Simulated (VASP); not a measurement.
# In3SbAs2 (Imm2) in VASP: single point with PBE

Aim: the single point of In3SbAs2 with PBE.

Program: VASP 6.6.1. These are calculated values, not measurements. Logs are shortened: lines on timing, memory, paths and dates and some standing lists are left out, and cuts for length are marked.

## 1. The cell of the first run

It takes space group Imm2 (No. 44, orthorhombic). The conventional cell has a = 4.427 Å, b = 13.281 Å, c = 6.252 Å, α = 90.00°, β = 90.00°, γ = 90.00°. Within 3.5 Å of As (site symmetry m) lie 4 In at 2.65 to 2.67 Å. Within 3.5 Å of In (site symmetry m) lie 3 As at 2.65 to 2.67 Å and 1 Sb at 2.83 Å. In (site symmetry mm2) has 2 As at 2.65 Å and 2 Sb at 2.80 Å within 3.5 Å. Sb (site symmetry mm2) has 4 In at 2.80 to 2.83 Å within 3.7 Å.

## 2. Single point, PBE

INCAR

```
PREC     = Accurate       # precision mode
ENCUT    = 520            # plane-wave cutoff, eV
EDIFF    = 1E-6           # SCF threshold, eV
ISMEAR   = -1             # smearing method
SIGMA    = 0.02           # smearing width, eV
LREAL    = False          # projectors in reciprocal space
LASPH    = True           # aspherical terms in the spheres
NELM     = 60             # most SCF steps
ALGO     = Normal         # electronic algorithm
ISIF     = 2              # what is computed and relaxed
LWAVE    = False          # write WAVECAR
LCHARG   = False          # write CHGCAR
GGA      = PE             # functional
NBANDS   = 36             # bands
```

KPOINTS

```
Automatic mesh
0
Gamma
  8 8 8
```

POSCAR

```
In3SbAs2
1.0
   -2.2137426656      6.6405999821      3.1259825558
    2.2137426656     -6.6405999821      3.1259825558
    2.2137426656      6.6405999821     -3.1259825558
As In Sb
2 3 1
Direct
    0.3324505664      0.0007185960      0.3317319703
    0.6689866257      0.0007185960      0.6682680297
    0.5645207708      0.7392722302      0.8252485406
    0.9140236896      0.7392722302      0.1747514594
    0.2720702644      0.7720702644      0.5000000000
   -0.0020519170     -0.0020519170      0.0000000000
```

Potentials or basis: VASP PAW PBE potentials, release 64 (As, In_d, Sb).

Started as:

```bash
cat potpaw_PBE.64/As/POTCAR potpaw_PBE.64/In_d/POTCAR potpaw_PBE.64/Sb/POTCAR > POTCAR
mpirun -np 1 vasp_std > vasp.out
```

OUTCAR:

```text
PREC = Accurate
   ENCUT = 520
   EDIFF = 1E-6
   ISMEAR = -1
   LREAL = False
   LASPH = True
   NELM = 60
   ISIF = 2
   GGA = PE

 ion  position               nearest neighbor table
   1  0.332  0.001  0.332-   4 2.65   5 2.65   3 2.67   3 2.67
   2  0.669  0.001  0.668-   3 2.65   5 2.65   4 2.67   4 2.67
   3  0.565  0.739  0.825-   2 2.65   1 2.67   1 2.67   6 2.83
   4  0.914  0.739  0.175-   1 2.65   2 2.67   2 2.67   6 2.83
   5  0.272  0.772  0.500-   1 2.65   2 2.65   6 2.80   6 2.80
   6  0.998  0.998  0.000-   5 2.80   5 2.80   4 2.83   3 2.83

  LATTYP: Found a body centered orthorhombic cell.
 ALAT       =     4.4274853312
 B/A-ratio  =     1.4120803671
 C/A-ratio  =     2.9997163109

  Lattice vectors:

 A1 = (   2.2137426656,  -6.6405999821,  -3.1259825558)
 A2 = (  -2.2137426656,  -6.6405999821,   3.1259825558)
 A3 = (  -2.2137426656,   6.6405999821,  -3.1259825558)

Analysis of symmetry for initial positions (statically):
=====================================================================
 Subroutine PRICEL returns:
 Original cell was already a primitive cell.

 Routine SETGRP: Setting up the symmetry group for a
 body centered orthorhombic supercell.

 Subroutine GETGRP returns: Found  4 space group operations
 (whereof  4 operations were pure point group operations)
 out of a pool of  8 trial point group operations.

The static configuration has the point symmetry C_2v.

Analysis of symmetry for dynamics (positions and initial velocities):
=====================================================================
 Subroutine PRICEL returns:
 Original cell was already a primitive cell.

 Routine SETGRP: Setting up the symmetry group for a
 body centered orthorhombic supercell.

 Subroutine GETGRP returns: Found  4 space group operations
 (whereof  4 operations were pure point group operations)
 out of a pool of  8 trial point group operations.

The dynamic configuration has the point symmetry C_2v.

 Subroutine INISYM returns: Found  4 space group operations
 (whereof  4 operations are pure point group operations),
 and found     1 'primitive' translations

----------------------------------------------------------------------------------------

                                     Primitive cell

  volume of cell :     183.8150

  direct lattice vectors                    reciprocal lattice vectors
    -2.213742666  6.640599982  3.125982556     0.000000000  0.075294401  0.159949709
     2.213742666 -6.640599982  3.125982556     0.225861844  0.000000000  0.159949709
     2.213742666  6.640599982 -3.125982556     0.225861844  0.075294401  0.000000000

  length of vectors
     7.666158859  7.666158859  7.666158859     0.176785622  0.276762501  0.238081539

  position of ions in fractional coordinates (direct lattice)
     0.332450566  0.000718596  0.331731970
     0.668986626  0.000718596  0.668268030
     0.564520771  0.739272230  0.825248541
     0.914023690  0.739272230  0.174751459
     0.272070264  0.772070264  0.500000000
     0.997948083  0.997948083  0.000000000

  ion indices of the primitive-cell ions
   primitive index   ion index
                 1           1
                 2           2
                 3           3
                 4           4
                 5           5
                 6           6

----------------------------------------------------------------------------------------

 KPOINTS: Automatic mesh

Automatic generation of k-mesh.
 Grid dimensions read from file:
 generate k-points for:    8    8    8

 Generating k-lattice:

  Cartesian coordinates                     Fractional coordinates (reciprocal lattice)
     0.000000000  0.009411800  0.019993714     0.125000000 -0.000000000  0.000000000
     0.028232730  0.000000000  0.019993714    -0.000000000  0.125000000  0.000000000
     0.028232730  0.009411800  0.000000000     0.000000000  0.000000000  0.125000000

  Length of vectors
     0.022098203  0.034595313  0.029760192

  Shift w.r.t. Gamma in fractional coordinates (k-lattice)
     0.000000000  0.000000000  0.000000000

 Subroutine IBZKPT returns following result:
 ===========================================

 Found     95 irreducible k-points:

 Following reciprocal coordinates:
            Coordinates               Weight
  0.000000  0.000000  0.000000      1.000000
  0.125000  0.000000  0.000000      4.000000
  0.250000  0.000000  0.000000      4.000000
  0.375000  0.000000  0.000000      4.000000
  0.500000  0.000000  0.000000      2.000000
  0.000000  0.125000 -0.000000      4.000000
[... 16 lines left out ...]
  0.125000  0.375000 -0.000000      8.000000
  0.250000  0.375000 -0.000000      8.000000
 [... further k-points ...]
   k-points           NKPTS =     95   k-points in BZ     NKDIM =     95   number of bands    NBANDS=     36
   number of dos      NEDOS =    301   number of ions     NIONS =      6
   total plane-waves  NPLWV = 216000
   dimension x,y,z NGX =    60 NGY =   60 NGZ =   60
   dimension x,y,z NGXF=   120 NGYF=  120 NGZF=  120
   ions per type =               2   3   1
   NGX,Y,Z   is equivalent  to a cutoff of  13.01, 13.01, 13.01 a.u.
   NGXF,Y,Z  is equivalent  to a cutoff of  26.02, 26.02, 26.02 a.u.
 SYSTEM =  unknown system
   PREC   = accura    normal or accurate (medium, high low for compatibility)
   ISTART =      0    job   : 0-new  1-cont  2-samecut
   ICHARG =      2    charge: 1-file 2-atom 10-const
   ISPIN  =      1    spin polarized calculation?
   LNONCOLLINEAR =      F non collinear calculations
   LSORBIT =      F    spin-orbit coupling
   LASPH  =      T    aspherical Exc in radial PAW
   ENCUT  =  520.0 eV  38.22 Ry    6.18 a.u.  14.25 14.25 14.25*2*pi/ulx,y,z
   NELM   =     60;   NELMIN=  2; NELMDL= -5     # of ELM steps
   EDIFF  = 0.1E-05   stopping-criterion for ELM
   LREAL  =      F    real-space projection
   EDIFFG = 0.1E-04   stopping-criterion for IOM
   NSW    =      0    number of steps for IOM
   IBRION =     -1    ionic relax: 0-MD 1-quasi-New 2-CG
   NFREE  =      0    steps in history (QN), initial steepest desc. (CG)
   ISIF   =      2    stress and relaxation
   ISYM   =      2    0-nonsym 1-usesym 2-fastsym
   POTIM  = 0.5000    time-step for ionic-motion
   TEBEG  =    0.0;   TEEND  =   0.0 temperature during run
   PSTRESS=    0.0 pullay stress
   NELECT =      54.0000    total number of electrons
   NUPDOWN=      -1.0000    fix difference up-down
   EMIN   =  10.00;   EMAX   =-10.00  energy-range for DOS
   EFERMI =   0.00;   METHOD = LEGACY
   ISMEAR =    -1;   SIGMA  =   0.02  broadening in eV -4-tet -1-fermi 0-gaus
   EFERMI_NEDOS =   21; number of points for ismear=-14 and -15
   IALGO  =     38    algorithm
   IMIX   =      4    mixing-type and parameters
     AMIX     =   0.40;   BMIX     =  1.00
     AMIX_MAG =   1.60;   BMIX_MAG =  1.00
  volume/ion in A,a.u.               =      30.64       206.74
  Fermi-wavevector in a.u.,A,eV,Ry     =   1.088293  2.056575 16.114484  1.184381
  Thomas-Fermi vector in A             =   2.224471
   LORBIT       =      0    0 simple, 1 ext, 2 COOP (PROOUT), +10 PAW based schemes
   GGA     = PE    functional components
   LHFCALC =     F    Hartree Fock is set to
   AEXX    =    0.0000 exact exchange contribution
   IVDW    =     0    specifies the selected vdW correction
   LEPSILON=     F    determine dielectric tensor
   LRPA    =     F    only Hartree local field effects (RPA)
 non-spin polarized calculation
  energy-cutoff  :      520.00
  volume of cell :      183.82
 maximum number of plane-waves:      4980
 NGX is ok and might be reduce to    60
   NGX = 29   NGY = 29   NGZ = 29

 number of electron      54.0000004 magnetization

 Free energy of the ion-electron system (eV)
  ---------------------------------------------------
  ext. energy  EPLUGINS =         0.00000000
  ---------------------------------------------------
  free energy    TOTEN  =       -22.28133197 eV

  energy without entropy =      -22.28116637  energy(sigma->0) =      -22.28124917

 E-fermi :   4.5405     XC(G=0):  -8.8218

 val. band max:        4.5357077159   @ k =   0.0000   0.0000   0.0000
 cond. band min:       4.9859702442   @ k =   0.1250  -0.1250   0.1250
 fundamental gap:      0.4502625283
 Fermi energy:         4.5404526578

 k-point     1 :       0.0000    0.0000    0.0000
  band No.  band energies     occupation
      1     -10.1131      2.00000
      2     -10.0684      2.00000
      3      -9.9949      2.00000
      4      -9.9923      2.00000
      5      -9.9820      2.00000
      6      -9.9494      2.00000
[... 28 lines left out ...]
     35       9.4053      0.00000
     36      10.6242      0.00000

 k-point     2 :       0.1250    0.0000    0.0000
  band No.  band energies     occupation
      1     -10.1113      2.00000
      2     -10.0684      2.00000
      3      -9.9945      2.00000
      4      -9.9905      2.00000
      5      -9.9846      2.00000
      6      -9.9518      2.00000
[... 28 lines left out ...]
     35       9.0706      0.00000
     36      10.1414      0.00000

 k-point     3 :       0.2500    0.0000    0.0000
  band No.  band energies     occupation
      1     -10.1056      2.00000
      2     -10.0695      2.00000
      3      -9.9996      2.00000
      4      -9.9856      2.00000
      5      -9.9849      2.00000
      6      -9.9577      2.00000
[... 28 lines left out ...]
     35       8.8047      0.00000
     36       9.4738      0.00000

 k-point     4 :       0.3750    0.0000    0.0000
  band No.  band energies     occupation
      1     -10.0961      2.00000
      2     -10.0742      2.00000
      3     -10.0091      2.00000
      4      -9.9811      2.00000
      5      -9.9791      2.00000
      6      -9.9650      2.00000
[... 28 lines left out ...]
     35       9.2856      0.00000
     36       9.3394      0.00000

 k-point     5 :       0.5000    0.0000    0.0000
  band No.  band energies     occupation
      1     -10.0864      2.00000
      2     -10.0819      2.00000
      3     -10.0133      2.00000
      4      -9.9791      2.00000
      5      -9.9728      2.00000
      6      -9.9716      2.00000
[... 655 lines left out ...]
 k-point    22 :       0.0000    0.3750   -0.0000
  band No.  band energies     occupation
      1     -10.1104      2.00000
      2     -10.1001      2.00000
      3     -10.0151      2.00000
      4      -9.9752      2.00000
      5      -9.9687      2.00000
      6      -9.9561      2.00000
[... 28 lines left out ...]
     35      10.1411      0.00000
     36      10.3110      0.00000

 k-point    23 :       0.1250    0.3750   -0.0000
  band No.  band energies     occupation
      1     -10.1063      2.00000
      2     -10.1010      2.00000
      3     -10.0169      2.00000
      4      -9.9742      2.00000
      5      -9.9682      2.00000
      6      -9.9572      2.00000
[... 28 lines left out ...]
     35       9.1843      0.00000
     36       9.5726      0.00000

 k-point    24 :       0.2500    0.3750   -0.0000
  band No.  band energies     occupation
      1     -10.1085      2.00000
      2     -10.1020      2.00000
      3     -10.0199      2.00000
      4      -9.9711      2.00000
      5      -9.9646      2.00000
      6      -9.9582      2.00000
[... 28 lines left out ...]
     35       9.2873      0.00000
     36       9.5110      0.00000

 [... further k-points ...]

------------------------ aborting loop because EDIFF is reached ----------------------------------------

  FORCE on cell =-STRESS in cart. coord.  units (eV):
  Direction    XX          YY          ZZ          XY          YZ          ZX
  --------------------------------------------------------------------------------------
  -------------------------------------------------------------------------------------
  Total        2.0133967      2.0520157      2.0597300      0.0000000      0.0000000      0.0000000
  in kB       17.5492655     17.8858779     17.9531179      0.0000000      0.0000000      0.0000000
  external PRESSURE =      17.7960871 kB  Pullay stress =       0.0000000 kB

 VOLUME and BASIS-vectors are now :
 -----------------------------------------------------------------------------
  energy-cutoff  :      520.00
  volume of cell :      183.82
      direct lattice vectors                 reciprocal lattice vectors
    -2.213742666  6.640599982  3.125982556     0.000000000  0.075294401  0.159949709
     2.213742666 -6.640599982  3.125982556     0.225861844  0.000000000  0.159949709
     2.213742666  6.640599982 -3.125982556     0.225861844  0.075294401  0.000000000

 POSITION                                       TOTAL-FORCE (eV/Angst)
 -----------------------------------------------------------------------------------
     -0.00000      4.40580      0.00449        -0.000000      0.006440      0.014924
      0.00000      8.87540      0.00449         0.000000     -0.006440      0.014924
      2.21374      4.31969      1.49592        -0.000000      0.013284     -0.001844
      0.00000      2.32091      4.62190         0.000000     -0.013284     -0.001844
      2.21374     -0.00000      1.70097         0.000000      0.000000     -0.013070
      0.00000      0.00000      6.23914        -0.000000      0.000000     -0.013090
 -----------------------------------------------------------------------------------
    total drift:                                0.000000     -0.000000     -0.000975

  FREE ENERGIE OF THE ION-ELECTRON SYSTEM (eV)
  ---------------------------------------------------
  free  energy   TOTEN  =       -22.2813319670 eV

  energy  without entropy=      -22.2811663674  energy(sigma->0) =      -22.28124917
```

It took 16 min on 1 thread of Intel Xeon Platinum 8259CL at 2.50GHz (Skylake/Cascade Lake), shared host; peak memory 0.85 GiB.

What came out:

```yaml
Free_energy: -22.2813 eV
Pressure: 1.8 GPa
Largest_force: 0.016 eV/Å
Band_gap_on_the_k_mesh: 0.02 eV (least direct gap 0.12 eV)
```

Forces in eV/Å, atoms in the order of the input:
```
As   0.000  0.006  0.015
As   0.000 -0.006  0.015
In   0.000  0.013 -0.002
In   0.000 -0.013 -0.002
In   0.000  0.000 -0.013
Sb   0.000  0.000 -0.013
```

Caveat: semilocal functionals underestimate gaps, and a narrow one can read as zero; spin-orbit coupling is left out, which moves the levels of the heavy elements.

The gap in the log of VASP goes by the Fermi energy; the results here count the filled bands.